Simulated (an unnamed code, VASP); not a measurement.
## PbS2: VASP beside the unnamed code

File INCAR:

```
PREC = Accurate ; ENCUT = 400
EDIFF = 1E-8 ; ISMEAR = -1
SIGMA = 0.03 ; LREAL = F
LASPH = T ; NELM = 120
ALGO = Normal ; ISIF = 2
LWAVE = F ; LCHARG = F
GGA = PE ; LEFG = T
NBANDS = 20 ; GGA_COMPAT = F
```

Contents of KPOINTS:

```
Automatic mesh
0
Gamma
  9 9 9
```

The input POSCAR:

```
PbS2
1.0
    0.0000000000      3.3944087454      3.3944087454
    3.3944087454      0.0000000000      3.3944087454
    3.3944087454      3.3944087454      0.0000000000
Pb S
1 2
Direct
    0.0000000000      0.0000000000      0.0000000000
    0.2500000000      0.2500000000      0.2500000000
    0.7500000000      0.7500000000      0.7500000000
```

Input for the unnamed code:

```yaml
crystal:
  lattice:
    - [0.0, 3.3944087454, 3.3944087454]
    - [3.3944087454, 0.0, 3.3944087454]
    - [3.3944087454, 3.3944087454, 0.0]
  atoms:
    - { symbol: Pb, position: [0.0, 0.0, 0.0] }
    - { symbol: S, position: [0.25, 0.25, 0.25] }
    - { symbol: S, position: [0.75, 0.75, 0.75] }
kpoints:
  mp_grid: { grid: [9, 9, 9] }
  band_path:
    path:
      - [0.0, 0.0, 0.0]
      - [0.5, 0.0, 0.5]
      - [0.625, 0.25, 0.625]
      - [0.375, 0.375, 0.75]
      - [0.0, 0.0, 0.0]
      - [0.5, 0.5, 0.5]
      - [0.5, 0.25, 0.75]
      - [0.5, 0.0, 0.5]
    npoints: 8
scf:
  occupations: { method: fermi_dirac, width: 0.03 }
hamiltonian:
  xc: pbe
  pseudopotentials: { kind: all_electron, datasets: crystal }
output:
  forces: true
  stress: true
  eigenvalues: true
  efg: { contact_densities: true }
basis:
  xc_grid: 1
```

Alike in both runs: task electric field gradients; functional PBE; k mesh 9 × 9 × 9; occupations fermi-dirac, width 0.03 eV; no spin polarisation.

|  | VASP | unnamed code |
| --- | --- | --- |
| version | VASP 6.6.1 | unnamed code |
| potentials or method | VASP PAW PBE potentials, release 64 (Pb_d, S), cutoff 400 eV | all-electron PAW with datasets made for the crystal, scalar-relativistic |

```tsv
	VASP	unnamed code	unnamed code less VASP
gap on the k mesh at the Fermi level (eV)	none	none	-
pressure (GPa)	0.0	0.0	+0.04
```

A gap of «none» marks a metal or a gap that the smearing closes. The unnamed code ran all-electron here, and VASP with PAW potentials.

Spin-orbit coupling is off throughout.

How long it took:

|  | VASP | unnamed code |
| --- | --- | --- |
| wall time | not given | 13 s |
| run on | 1 core | 1 thread |
| processor | Intel Xeon 8259CL | Arm Neoverse V1 |
| launch command | `mpirun -np 1 vasp_std > vasp.out` | `dft run input.yaml --threads 1 --pin off --max-ram 3072MiB --backend cpu --events-out ev --progress --plain --runs-dir out` |

Each run was timed once on a shared host, so it is rough. A run may also have computed things that aren't shown. The unnamed code was a development build.
